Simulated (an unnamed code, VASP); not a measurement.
# GaN in VASP and in the unnamed code

```xyz
8
Lattice="-2.2742 -2.2742 0.0000 2.2742 -2.2742 0.0000 0.0000 0.0000 13.5970" Properties=species:S:1:pos:R:3 pbc="T T T"
Ga    0.0000   -2.2742    1.7057
Ga    0.0000    0.0000    3.9799
Ga    0.0000   -2.2742    6.2542
Ga    0.0000    0.0000    8.5284
N    -1.1371   -1.1371    2.8428
N     1.1371   -1.1371    5.1170
N    -1.1371   -1.1371    7.3913
N     1.1371   -1.1371    0.5686
```

Alike in both runs: task single point; functional PBE; k mesh 8 × 8 × 3; occupations gaussian, width 0.05 eV; no spin polarisation.

|  | VASP | unnamed code |
| --- | --- | --- |
| version | VASP 6.6.1 | unnamed code |
| potentials or method | VASP PAW PBE potentials, release 64 (Ga_d, N), cutoff 520 eV | scalar-relativistic, plane waves, PAW |
| valence electrons in the cell | 72 | 72 |

```tsv
	VASP	unnamed code	unnamed code less VASP
gap on the k mesh at the Fermi level (eV)	none	none	-
pressure (GPa)	-0.5	-0.6	-0.07
traceless stress, the component that is largest in VASP (GPa)	0.62	0.56	-0.061
rms of the force components (eV/Å)	0.513	0.511	-0.0023
```

Atom by atom the forces differ by 0.007 eV/Å (rms over components). A gap of «none» marks a metal or a gap that the smearing closes.

How long it took:

- unnamed code: 18 s of wall time on 2 threads of an Arm Neoverse V2, started by `dft run input.yaml --threads 2 --pin off --max-ram 5120MiB --backend cpu --events-out ev --progress --plain --runs-dir out`.

Each time is that of a single run on a host shared with other jobs, which can slow it. A time includes anything else that the run computed. The unnamed code was a development build. These times show the scale of the cost.
